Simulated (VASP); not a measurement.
# MgCd2Se (P-3m1) in VASP: single point with PBE

Aim: the single point of MgCd2Se with PBE.

All numbers are computed with VASP 6.6.1; they aren't measurements. Logs are shortened: lines on timing, memory, paths and dates and some standing lists are left out, and cuts for length are marked.

## Step 1: The cell of the first run

It takes space group P-3m1 (No. 164, trigonal). The conventional cell has a = 4.782 Å, b = 4.782 Å, c = 5.312 Å, α = 90.00°, β = 90.00°, γ = 120.00°. Within 3.5 Å of Mg (site symmetry -3m) lie 2 Se at 2.66 Å and 6 Cd at 2.99 Å. Cd (site symmetry 3m) has 3 Mg at 2.99 Å and 3 Se at 3.15 Å and 3 Cd at 3.58 Å within 3.9 Å. Within 3.5 Å of Se (site symmetry -3m) lie 2 Mg at 2.66 Å and 6 Cd at 3.15 Å.

The cell was generated, and may not be a known phase.

## Step 2: Single point, PBE

INCAR reads:

```
SYSTEM = MgCd2Se
  PREC = Accurate
  ENCUT = 600
  EDIFF = 1E-6
  ISMEAR = 0
  SIGMA = 0.2
  LREAL = .FALSE.
  LASPH = .TRUE.
  NELM = 120
  ALGO = Normal
  ISIF = 2
  LWAVE = .FALSE.
  LCHARG = .FALSE.
  GGA = PE
  NBANDS = 24
  GGA_COMPAT = .FALSE.
```

KPOINTS reads:

```
Automatic mesh
0
G
  5 5 4
  0 0 0
```

POSCAR reads:

```
MgCd2Se
1.0
    4.7820751557      0.0000000000      0.0000000000
   -2.3910375778      4.1413985676      0.0000000000
    0.0000000000      0.0000000000      5.3118303720
Mg Cd Se
1 2 1
Direct
    0.0000000000      0.0000000000      0.5000000000
    0.3333333333      0.6666666667      0.7144882006
    0.6666666667      0.3333333333      0.2855117994
    0.0000000000      0.0000000000      0.0000000000
```

Potentials or basis: VASP PAW PBE potentials, release 64 (Mg, Cd, Se).

Launch:

```
$ cat potpaw_PBE.64/Mg/POTCAR potpaw_PBE.64/Cd/POTCAR potpaw_PBE.64/Se/POTCAR > POTCAR
$ mpirun -np 1 vasp_std > vasp.out
```

OUTCAR:

```text
SYSTEM = MgCd2Se
   PREC = Accurate
   ENCUT = 600
   EDIFF = 1E-6
   ISMEAR = 0
   LREAL = .FALSE.
   LASPH = .TRUE.
   NELM = 120
   ISIF = 2
   GGA = PE

 ion  position               nearest neighbor table
   1  0.000  0.000  0.500-   4 2.66   4 2.66   2 2.99   3 2.99   2 2.99   3 2.99   3 2.99   2 2.99

   2  0.333  0.667  0.714-   1 2.99   1 2.99   1 2.99   4 3.15   4 3.15   4 3.15   3 3.58   3 3.58
                             3 3.58
   3  0.667  0.333  0.286-   1 2.99   1 2.99   1 2.99   4 3.15   4 3.15   4 3.15   2 3.58   2 3.58
                             2 3.58
   4  0.000  0.000  0.000-   1 2.66   1 2.66   3 3.15   2 3.15   2 3.15   3 3.15   3 3.15   2 3.15

  LATTYP: Found a hexagonal cell.
 ALAT       =     4.7820751557
 C/A-ratio  =     1.1107793581

  Lattice vectors:

 A1 = (   4.7820751557,   0.0000000000,   0.0000000000)
 A2 = (  -2.3910375778,   4.1413985676,   0.0000000000)
 A3 = (   0.0000000000,   0.0000000000,   5.3118303720)

Analysis of symmetry for initial positions (statically):
=====================================================================
 Subroutine PRICEL returns:
 Original cell was already a primitive cell.

 Routine SETGRP: Setting up the symmetry group for a
 hexagonal supercell.

 Subroutine GETGRP returns: Found 12 space group operations
 (whereof 12 operations were pure point group operations)
 out of a pool of 24 trial point group operations.

The static configuration has the point symmetry D_3d.

Analysis of symmetry for dynamics (positions and initial velocities):
=====================================================================
 Subroutine PRICEL returns:
 Original cell was already a primitive cell.

 Routine SETGRP: Setting up the symmetry group for a
 hexagonal supercell.

 Subroutine GETGRP returns: Found 12 space group operations
 (whereof 12 operations were pure point group operations)
 out of a pool of 24 trial point group operations.

The dynamic configuration has the point symmetry D_3d.

 Subroutine INISYM returns: Found 12 space group operations
 (whereof 12 operations are pure point group operations),
 and found     1 'primitive' translations

----------------------------------------------------------------------------------------

                                     Primitive cell

  volume of cell :     105.1980

  direct lattice vectors                    reciprocal lattice vectors
     4.782075156  0.000000000  0.000000000     0.209114238  0.120732161  0.000000000
    -2.391037578  4.141398568  0.000000000     0.000000000  0.241464323  0.000000000
     0.000000000  0.000000000  5.311830372     0.000000000  0.000000000  0.188259024

  length of vectors
     4.782075156  4.782075156  5.311830372     0.241464323  0.241464323  0.188259024

  position of ions in fractional coordinates (direct lattice)
     0.000000000  0.000000000  0.500000000
     0.333333333  0.666666667  0.714488201
     0.666666667  0.333333333  0.285511799
     0.000000000  0.000000000  0.000000000

  ion indices of the primitive-cell ions
   primitive index   ion index
                 1           1
                 2           2
                 3           3
                 4           4

----------------------------------------------------------------------------------------

 KPOINTS: Automatic mesh

Automatic generation of k-mesh.
 Grid dimensions read from file:
 generate k-points for:    5    5    4

 Generating k-lattice:

  Cartesian coordinates                     Fractional coordinates (reciprocal lattice)
     0.041822848  0.024146432  0.000000000     0.200000000  0.000000000  0.000000000
     0.000000000  0.048292865  0.000000000     0.000000000  0.200000000  0.000000000
     0.000000000  0.000000000  0.047064756     0.000000000  0.000000000  0.250000000

  Length of vectors
     0.048292865  0.048292865  0.047064756

  Shift w.r.t. Gamma in fractional coordinates (k-lattice)
     0.000000000  0.000000000  0.000000000

 Subroutine IBZKPT returns following result:
 ===========================================

 Found     17 irreducible k-points:

 Following reciprocal coordinates:
            Coordinates               Weight
  0.000000  0.000000  0.000000      1.000000
  0.200000  0.000000  0.000000      6.000000
  0.400000 -0.000000  0.000000      6.000000
  0.200000  0.200000  0.000000      6.000000
  0.400000  0.200000  0.000000      6.000000
  0.000000  0.000000  0.250000      2.000000
[... 9 lines left out ...]
  0.200000  0.200000  0.500000      6.000000
  0.400000  0.200000  0.500000      6.000000
   k-points           NKPTS =     17   k-points in BZ     NKDIM =     17   number of bands    NBANDS=     24
   number of dos      NEDOS =    301   number of ions     NIONS =      4
   total plane-waves  NPLWV =  67200
   dimension x,y,z NGX =    40 NGY =   40 NGZ =   42
   dimension x,y,z NGXF=    80 NGYF=   80 NGZF=   84
   ions per type =               1   2   1
   NGX,Y,Z   is equivalent  to a cutoff of  13.91, 13.91, 13.14 a.u.
   NGXF,Y,Z  is equivalent  to a cutoff of  27.81, 27.81, 26.29 a.u.
 SYSTEM =  MgCd2Se
   PREC   = accura    normal or accurate (medium, high low for compatibility)
   ISTART =      0    job   : 0-new  1-cont  2-samecut
   ICHARG =      2    charge: 1-file 2-atom 10-const
   ISPIN  =      1    spin polarized calculation?
   LNONCOLLINEAR =      F non collinear calculations
   LSORBIT =      F    spin-orbit coupling
   LASPH  =      T    aspherical Exc in radial PAW
   ENCUT  =  600.0 eV  44.10 Ry    6.64 a.u.   9.55  9.55 10.61*2*pi/ulx,y,z
   NELM   =    120;   NELMIN=  2; NELMDL= -5     # of ELM steps
   EDIFF  = 0.1E-05   stopping-criterion for ELM
   LREAL  =      F    real-space projection
   EDIFFG = 0.1E-04   stopping-criterion for IOM
   NSW    =      0    number of steps for IOM
   IBRION =     -1    ionic relax: 0-MD 1-quasi-New 2-CG
   NFREE  =      0    steps in history (QN), initial steepest desc. (CG)
   ISIF   =      2    stress and relaxation
   ISYM   =      2    0-nonsym 1-usesym 2-fastsym
   POTIM  = 0.5000    time-step for ionic-motion
   TEBEG  =    0.0;   TEEND  =   0.0 temperature during run
   PSTRESS=    0.0 pullay stress
   NELECT =      32.0000    total number of electrons
   NUPDOWN=      -1.0000    fix difference up-down
   EMIN   =  10.00;   EMAX   =-10.00  energy-range for DOS
   EFERMI =   0.00;   METHOD = LEGACY
   ISMEAR =     0;   SIGMA  =   0.20  broadening in eV -4-tet -1-fermi 0-gaus
   EFERMI_NEDOS =   21; number of points for ismear=-14 and -15
   IALGO  =     38    algorithm
   IMIX   =      4    mixing-type and parameters
     AMIX     =   0.40;   BMIX     =  1.00
     AMIX_MAG =   1.60;   BMIX_MAG =  1.00
  volume/ion in A,a.u.               =      26.30       177.48
  Fermi-wavevector in a.u.,A,eV,Ry     =   1.101004  2.080596 16.493120  1.212210
  Thomas-Fermi vector in A             =   2.237424
   LORBIT       =      0    0 simple, 1 ext, 2 COOP (PROOUT), +10 PAW based schemes
   GGA     = PE    functional components
   LHFCALC =     F    Hartree Fock is set to
   AEXX    =    0.0000 exact exchange contribution
   IVDW    =     0    specifies the selected vdW correction
   LEPSILON=     F    determine dielectric tensor
   LRPA    =     F    only Hartree local field effects (RPA)
 non-spin polarized calculation
 Gauss-broadening in eV      SIGMA  =   0.20
  energy-cutoff  :      600.00
  volume of cell :      105.20
 maximum number of plane-waves:      3537
 NGX is ok and might be reduce to    40

 number of electron      32.0000002 magnetization

 Free energy of the ion-electron system (eV)
  ---------------------------------------------------
  ext. energy  EPLUGINS =         0.00000000
  ---------------------------------------------------
  free energy    TOTEN  =        -7.23507622 eV

  energy without entropy =       -7.20838282  energy(sigma->0) =       -7.22172952

 E-fermi :   2.2649     XC(G=0):  -9.1605

 val. band max:        2.1572206923   @ k =   0.4000   0.2000   0.0000
 cond. band min:       2.3464398666   @ k =   0.4000   0.2000   0.2500
 fundamental gap:      0.1892191743
 Fermi energy:         2.2648915127

 k-point     1 :       0.0000    0.0000    0.0000
  band No.  band energies     occupation
      1     -11.0954      2.00000
      2      -6.5613      2.00000
      3      -6.5613      2.00000
      4      -6.5498      2.00000
      5      -6.5430      2.00000
      6      -6.5430      2.00000
[... 16 lines left out ...]
     23       7.9733      0.00000
     24       8.8822      0.00000

 k-point     2 :       0.2000    0.0000    0.0000
  band No.  band energies     occupation
      1     -11.0470      2.00000
      2      -6.5678      2.00000
      3      -6.5617      2.00000
      4      -6.5440      2.00000
      5      -6.5264      2.00000
      6      -6.5053      2.00000
[... 16 lines left out ...]
     23       8.2457      0.00000
     24       8.3547      0.00000

 k-point     3 :       0.4000   -0.0000    0.0000
  band No.  band energies     occupation
      1     -10.9682      2.00000
      2      -6.5967      2.00000
      3      -6.5876      2.00000
      4      -6.4791      2.00000
      5      -6.4745      2.00000
      6      -6.4299      2.00000
[... 16 lines left out ...]
     23       7.9614      0.00000
     24       9.4521      0.00000

 k-point     4 :       0.2000    0.2000    0.0000
  band No.  band energies     occupation
      1     -10.9837      2.00000
      2      -6.5907      2.00000
      3      -6.5345      2.00000
      4      -6.5233      2.00000
      5      -6.5092      2.00000
      6      -6.4285      2.00000
[... 16 lines left out ...]
     23       8.2218      0.00000
     24       8.5694      0.00000

 k-point     5 :       0.4000    0.2000    0.0000
  band No.  band energies     occupation
      1     -10.9448      2.00000
      2      -6.6099      2.00000
      3      -6.5175      2.00000
      4      -6.4906      2.00000
      5      -6.4675      2.00000
      6      -6.4304      2.00000
[... 16 lines left out ...]
     23       8.8938      0.00000
     24       8.9397      0.00000

 k-point     6 :       0.0000    0.0000    0.2500
  band No.  band energies     occupation
      1     -11.0537      2.00000
      2      -6.6086      2.00000
      3      -6.6086      2.00000
      4      -6.5380      2.00000
      5      -6.5380      2.00000
      6      -6.5155      2.00000
[... 16 lines left out ...]
     23       8.3728      0.00000
     24       8.3728      0.00000
[... 190 lines left out ...]
 k-point    14 :       0.2000    0.0000    0.5000
  band No.  band energies     occupation
      1     -10.9730      2.00000
      2      -6.6055      2.00000
      3      -6.5873      2.00000
      4      -6.5463      2.00000
      5      -6.5451      2.00000
      6      -6.4036      2.00000
[... 16 lines left out ...]
     23       8.2051      0.00000
     24       8.4235      0.00000

 k-point    15 :       0.4000   -0.0000    0.5000
  band No.  band energies     occupation
      1     -10.9104      2.00000
      2      -6.6301      2.00000
      3      -6.5252      2.00000
      4      -6.4780      2.00000
      5      -6.4756      2.00000
      6      -6.4061      2.00000
[... 16 lines left out ...]
     23       9.7187      0.00000
     24      10.4301      0.00000

 k-point    16 :       0.2000    0.2000    0.5000
  band No.  band energies     occupation
      1     -10.9224      2.00000
      2      -6.6129      2.00000
      3      -6.5451      2.00000
      4      -6.5090      2.00000
      5      -6.4697      2.00000
      6      -6.4097      2.00000
[... 16 lines left out ...]
     23       8.6343      0.00000
     24       9.6554      0.00000

 k-point    17 :       0.4000    0.2000    0.5000
  band No.  band energies     occupation
      1     -10.8903      2.00000
      2      -6.6057      2.00000
      3      -6.5165      2.00000
      4      -6.4784      2.00000
      5      -6.4515      2.00000
      6      -6.4501      2.00000
[... 16 lines left out ...]
     23       9.3142      0.00000
     24      10.0268      0.00000

------------------------ aborting loop because EDIFF is reached ----------------------------------------

  FORCE on cell =-STRESS in cart. coord.  units (eV):
  Direction    XX          YY          ZZ          XY          YZ          ZX
  --------------------------------------------------------------------------------------
  -------------------------------------------------------------------------------------
  Total       -0.0586118     -0.0586118      0.2516731     -0.0000000     -0.0000000      0.0000000
  in kB       -0.8926643     -0.8926643      3.8330085     -0.0000000     -0.0000000      0.0000000
  external PRESSURE =       0.6825600 kB  Pullay stress =       0.0000000 kB

 VOLUME and BASIS-vectors are now :
 -----------------------------------------------------------------------------
  energy-cutoff  :      600.00
  volume of cell :      105.20
      direct lattice vectors                 reciprocal lattice vectors
     4.782075156  0.000000000  0.000000000     0.209114238  0.120732161  0.000000000
    -2.391037578  4.141398568  0.000000000     0.000000000  0.241464323  0.000000000
     0.000000000  0.000000000  5.311830372     0.000000000  0.000000000  0.188259024

 POSITION                                       TOTAL-FORCE (eV/Angst)
 -----------------------------------------------------------------------------------
      0.00000      0.00000      2.65592         0.000000      0.000000      0.000000
     -0.00000      2.76093      3.79524         0.000000      0.000000     -0.041223
      2.39104      1.38047      1.51659        -0.000000      0.000000      0.041223
      0.00000      0.00000      0.00000         0.000000      0.000000      0.000000
 -----------------------------------------------------------------------------------
    total drift:                               -0.000000      0.000000      0.000000

  FREE ENERGIE OF THE ION-ELECTRON SYSTEM (eV)
  ---------------------------------------------------
  free  energy   TOTEN  =        -7.2350762229 eV

  energy  without entropy=       -7.2083828248  energy(sigma->0) =       -7.22172952
```

Wall time 58 s (1 thread of Intel Xeon 8481C, shared host); peak memory 0.27 GiB.

What came out:

* Free energy: -7.2351 eV
* Pressure: 0.1 GPa
* Largest force: 0.041 eV/Å
* Band gap on the k mesh: zero (bands 16 and 17 overlap by 0.64 eV)

Forces in eV/Å, atoms in the order of the input:
```
Mg   0.000  0.000  0.000
Cd   0.000  0.000 -0.041
Cd   0.000  0.000  0.041
Se   0.000  0.000  0.000
```

Caveat: semilocal functionals underestimate gaps, and a narrow one can read as zero.

The gap in the log of VASP goes by the Fermi energy; the results here count the filled bands.